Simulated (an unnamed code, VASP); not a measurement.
**C13O: VASP beside the unnamed code**

The input INCAR:

```
SYSTEM = C13O
PREC = Accurate
ENCUT = 520
EDIFF = 1E-6
ISMEAR = 0
SIGMA = 0.1
LREAL = .False.
LASPH = .True.
NELM = 80
ALGO = Normal
ISIF = 2
LWAVE = .False.
LCHARG = .False.
LDIPOL = .True.
IDIPOL = 3
DIPOL = 0.5 0.5 0.303
GGA = PE
NBANDS = 42
```

Contents of KPOINTS:

```
regular mesh
0
Gamma
  6 3 1
  0 0 0
```

File POSCAR:

```
C13O
1.0
    4.9326910638      0.0000000000      0.0000000000
    0.0000000000      8.5222964206      0.0000000000
    0.0000000000      0.0000000000     22.9416054000
C O
13 1
Direct
    0.0000000000      0.0000000000      0.1743557144
    0.5000000000      0.0000000000      0.1743557144
    0.2500000000      0.0000000000      0.2053898385
    0.7500000000      0.0000000000      0.2053898385
    0.2500000000      0.0000000000      0.2674580867
    0.7500000000      0.0000000000      0.2674580867
    0.0000000000      0.0000000000      0.2977124358
    0.5000000000      0.0000000000      0.2977124358
    0.0000000000      0.0000000000      0.3626190224
    0.5000000000      0.0000000000      0.3626190224
    0.2500000000      0.0000000000      0.3897549994
    0.7500000000      0.0000000000      0.3897549994
    0.1250000000      0.8505097761      0.4246261423
    0.1250000000      1.1494902239      0.4246261423
```

Input for the unnamed code:

```yaml
crystal:
  lattice:
    - [4.9326910638, 0.0, 0.0]
    - [0.0, 8.5222964206, 0.0]
    - [0.0, 0.0, 22.9416054]
  atoms:
    - { symbol: C, position: [0.0, 0.0, 0.1743557144] }
    - { symbol: C, position: [0.5, 0.0, 0.1743557144] }
    - { symbol: C, position: [0.25, 0.0, 0.2053898385] }
    - { symbol: C, position: [0.75, 0.0, 0.2053898385] }
    - { symbol: C, position: [0.25, 0.0, 0.2674580867] }
    - { symbol: C, position: [0.75, 0.0, 0.2674580867] }
    - { symbol: C, position: [0.0, 0.0, 0.2977124358] }
    - { symbol: C, position: [0.5, 0.0, 0.2977124358] }
    - { symbol: C, position: [0.0, 0.0, 0.3626190224] }
    - { symbol: C, position: [0.5, 0.0, 0.3626190224] }
    - { symbol: C, position: [0.25, 0.0, 0.3897549994] }
    - { symbol: C, position: [0.75, 0.0, 0.3897549994] }
    - { symbol: C, position: [0.125, 0.8505097761, 0.4246261423] }
    - { symbol: O, position: [0.125, 1.1494902239, 0.4246261423] }
basis:
  ecutwfc: 420
kpoints:
  mp_grid: { grid: [6, 3, 1] }
hamiltonian:
  xc: pbe
  pseudopotentials: { kind: paw, paw: { folder: soft_1 } }
scf:
  occupations: { method: gaussian, width: 0.1 }
output:
  forces: true
  eigenvalues: true
efield:
  axis: 3
  dipole_correction: true
  ramp_width: 0.04
```

Alike in both runs: task single point; functional PBE; k mesh 6 × 3 × 1; occupations gaussian, width 0.1 eV; no spin polarisation.

|  | VASP | unnamed code |
| --- | --- | --- |
| version | VASP 6.6.1 | unnamed code |
| potentials or method | VASP PAW PBE potentials, release 64 (C, O) | scalar-relativistic, plane waves, PAW |
| plane-wave cutoff (eV) | 520 | 420 |
| valence electrons in the cell | 58 | 58 |

VASP gave:

* gap on the k mesh at the Fermi level (eV): 0.04
* least direct gap on the mesh (eV): 0.04
* rms of the force components (eV/Å): 1.872

Which values does the unnamed code return?

gap on the k mesh at the Fermi level (eV): 0.04; least direct gap on the mesh (eV): 0.04; rms of the force components (eV/Å): 1.881.

Atom by atom the forces differ by 0.021 eV/Å (rms over components).

How long it took:

|  | VASP | unnamed code |
| --- | --- | --- |
| wall time | not given | 15 s |
| run on | 1 core | 1 thread |
| processor | Intel Xeon Platinum 8488C (Sapphire Rapids) | AMD EPYC 9R45 (Zen 5) |
| launch command | `mpirun -np 1 vasp_std > vasp.out` | `dft run input.yaml --threads 1 --pin off --max-ram 3072MiB --backend cpu --events-out ev --progress --plain --runs-dir out` |

Each time is that of a single run on a host shared with other jobs, which can slow it. A run may also have computed things that aren't shown. The unnamed code was a development build. These times show the scale of the cost.
